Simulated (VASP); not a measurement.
Here is a VASP 6.6.1 calculation.

The input INCAR:

```
PREC = Accurate
ENCUT = 520
EDIFF = 1E-6
ISMEAR = 0
SIGMA = 0.1
LREAL = F
LASPH = T
NELM = 60
ALGO = Normal
ISIF = 2
LWAVE = F
LCHARG = F
GGA = PE
NBANDS = 32
```

The input KPOINTS:

```
regular mesh
0
Gamma
  10 10 6
```

Contents of POSCAR:

```
LaF5
1.0
    2.2429809366     -6.9444528473      0.0000000000
    2.2429809366      6.9444528473      0.0000000000
    0.0000000000      0.0000000000      6.4787267587
La F
1 5
Direct
    0.5000000000      0.5000000000      0.0000000000
    0.0000000000      0.5000000000      0.5000000000
    0.5000000000      0.0000000000      0.5000000000
    0.5000000000      0.5000000000      0.6750520547
    0.5000000000      0.5000000000      0.3249479453
    0.0000000000      0.0000000000      0.0000000000
```

Potentials or basis: VASP PAW PBE potentials, release 64 (La, F).

The run is started by

```console
$ cat potpaw_PBE.64/La/POTCAR potpaw_PBE.64/F/POTCAR > POTCAR
$ mpirun -np 1 vasp_std > vasp.out
```

Question: What does it give for the band gap on the k mesh?

Answer: Zero (bands 23 and 24 overlap by 0.67 eV).

Question: Estimate the largest force.

Answer: 0.016 eV/Å.

Question: What does it give for the pressure?

Answer: -0.2 GPa.

Stress tensor (GPa, compression positive):
```
-0.21  0.00  0.00
 0.00 -0.13  0.00
 0.00  0.00 -0.14
```

Caveat: spin-orbit coupling is left out, which moves the levels of the heavy elements.

The PBE single point behind this (6 atoms in its input) took 18 min of wall time on one MPI rank of Intel Xeon Platinum 8488C (Sapphire Rapids). The host was shared, so the time is rough.
